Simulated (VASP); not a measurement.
Here is a VASP 6.6.1 calculation.

Contents of INCAR:

```
PREC = Accurate
ENCUT = 600
EDIFF = 1E-7
ISMEAR = 0
SIGMA = 0.1
LREAL = F
LASPH = T
NELM = 100
ALGO = Fast
ISIF = 3
LWAVE = F
LCHARG = F
GGA = PE
IBRION = 2
NSW = 100
EDIFFG = -0.01
```

File KPOINTS:

```
Automatic mesh
0
Gamma
  10 10 10
```

File POSCAR:

```
Ca2Sc
1.0
    0.0000000000      4.0058916690      4.0058916690
    4.0058916690      0.0000000000      4.0058916690
    4.0058916690      4.0058916690      0.0000000000
Ca Sc
2 1
Direct
    0.2500000000      0.2500000000      0.2500000000
    0.7500000000      0.7500000000      0.7500000000
    0.0000000000      0.0000000000      0.0000000000
```

Potentials or basis: VASP PAW PBE potentials, release 64 (Ca_sv, Sc_sv).

The run is started by

```console
$ cat potpaw_PBE.64/Ca_sv/POTCAR potpaw_PBE.64/Sc_sv/POTCAR > POTCAR
$ mpirun -np 1 vasp_std > vasp.out
```

**Question.** Predict the relaxed volume.

**Answer.** 43.63 Å³/atom.

**Question.** What does it give for the band gap on the k mesh?

**Answer.** Zero (an odd number of electrons rules out a gap without spin polarisation).

Final structure:
```cif
data_structure
_symmetry_space_group_name_H-M 'P 1'
_symmetry_Int_Tables_number 1
_cell_length_a 5.6991
_cell_length_b 5.6991
_cell_length_c 5.6991
_cell_angle_alpha 60.000
_cell_angle_beta 60.000
_cell_angle_gamma 60.000
_cell_volume 130.89
loop_
_atom_site_label
_atom_site_type_symbol
_atom_site_fract_x
_atom_site_fract_y
_atom_site_fract_z
_atom_site_occupancy
Ca1 Ca 0.25000 0.25000 0.25000 1
Ca2 Ca 0.75000 0.75000 0.75000 1
Sc1 Sc 0.00000 0.00000 0.00000 1
```

The PBE cell relaxation behind this (3 atoms in its input) took 55 min (wall time) on one MPI rank of Intel Xeon Platinum 8259CL (Skylake/Cascade Lake). The host was shared with other jobs, which can slow a run.
